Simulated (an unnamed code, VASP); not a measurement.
## Zr3Si2 in VASP and in the unnamed code

Contents of INCAR:

```
  PREC = Accurate
  ENCUT = 520
  EDIFF = 1E-6
  ISMEAR = 0
  SIGMA = 0.15
  LREAL = False
  LASPH = True
  NELM = 80
  ALGO = Fast
  ISIF = 2
  LWAVE = False
  LCHARG = True
  GGA = PS
  LELF = True
  LVHAR = True
  NBANDS = 55
```

File KPOINTS:

```
regular mesh
0
Gamma
  6 6 12
```

File POSCAR:

```
Zr3Si2
1.0
    7.6308240533      0.0000000000      0.0000000000
    0.0000000000      7.6308240533      0.0000000000
    0.0000000000      0.0000000000      3.3529314712
Zr Si
6 4
Direct
    0.1744786434      0.6744786434      0.5000000000
    0.8255213566      0.3255213566      0.5000000000
    0.3255213566      0.1744786434      0.5000000000
    0.6744786434      0.8255213566      0.5000000000
    0.0000000000      0.0000000000      0.0000000000
    0.5000000000      0.5000000000      0.0000000000
    0.6223900186      0.1223900186      0.0000000000
    0.3776099814      0.8776099814      0.0000000000
    0.8776099814      0.6223900186      0.0000000000
    0.1223900186      0.3776099814      0.0000000000
```

Input for the unnamed code:

```yaml
crystal:
  lattice:
    - [7.6308240533, 0.0, 0.0]
    - [0.0, 7.6308240533, 0.0]
    - [0.0, 0.0, 3.3529314712]
  atoms:
    - { symbol: Zr, position: [0.1744786434, 0.6744786434, 0.5] }
    - { symbol: Zr, position: [0.8255213566, 0.3255213566, 0.5] }
    - { symbol: Zr, position: [0.3255213566, 0.1744786434, 0.5] }
    - { symbol: Zr, position: [0.6744786434, 0.8255213566, 0.5] }
    - { symbol: Zr, position: [0.0, 0.0, 0.0] }
    - { symbol: Zr, position: [0.5, 0.5, 0.0] }
    - { symbol: Si, position: [0.6223900186, 0.1223900186, 0.0] }
    - { symbol: Si, position: [0.3776099814, 0.8776099814, 0.0] }
    - { symbol: Si, position: [0.8776099814, 0.6223900186, 0.0] }
    - { symbol: Si, position: [0.1223900186, 0.3776099814, 0.0] }
basis:
  ecutwfc: 420
kpoints:
  mp_grid: { grid: [6, 6, 12] }
hamiltonian:
  xc: pbesol
scf:
  occupations: { method: gaussian, width: 0.15 }
output:
  forces: true
  stress: true
  eigenvalues: true
```

Change from the starting cell: strain +0.080 along x and y, -0.080 along z, atoms carried along.

Alike in both runs: task single point; functional PBEsol; k mesh 6 × 6 × 12; occupations gaussian, width 0.15 eV; no spin polarisation.

|  | VASP | unnamed code |
| --- | --- | --- |
| version | VASP 6.6.1 | unnamed code |
| potentials or method | VASP PAW PBE potentials, release 64 (Zr_sv, Si) | scalar-relativistic, plane waves, PAW |
| plane-wave cutoff (eV) | 520 | 420 |
| valence electrons in the cell | 88 | 88 |

```tsv
	VASP	unnamed code	unnamed code less VASP
gap on the k mesh at the Fermi level (eV)	none	none	-
pressure (GPa)	-8.8	-8.9	-0.12
traceless stress, the component that is largest in VASP (GPa)	11.46	11.46	-0.004
rms of the force components (eV/Å)	0.086	0.085	-0.0010
```

VASP's potentials were made for PBE, not for PBEsol. Atom by atom the forces differ by 0.002 eV/Å (rms over components). A gap of «none» marks a metal or a gap that the smearing closes. The functional is the same, so the differences come from potentials, cutoffs and numerics.

Run times:

|  | VASP | unnamed code |
| --- | --- | --- |
| wall time | not given | 35 s |
| run on | 1 core | 2 threads |
| processor | Intel Xeon 6975P-C (Granite Rapids) | Arm Neoverse V1 |
| launch command | `mpirun -np 1 vasp_std > vasp.out` | `dft run input.yaml --threads 2 --pin off --max-ram 5120MiB --backend cpu --events-out ev --progress --plain --runs-dir out` |

Each time is that of a single run on a shared host, so it is rough. A time includes anything else that the run computed. The unnamed code was a development build.
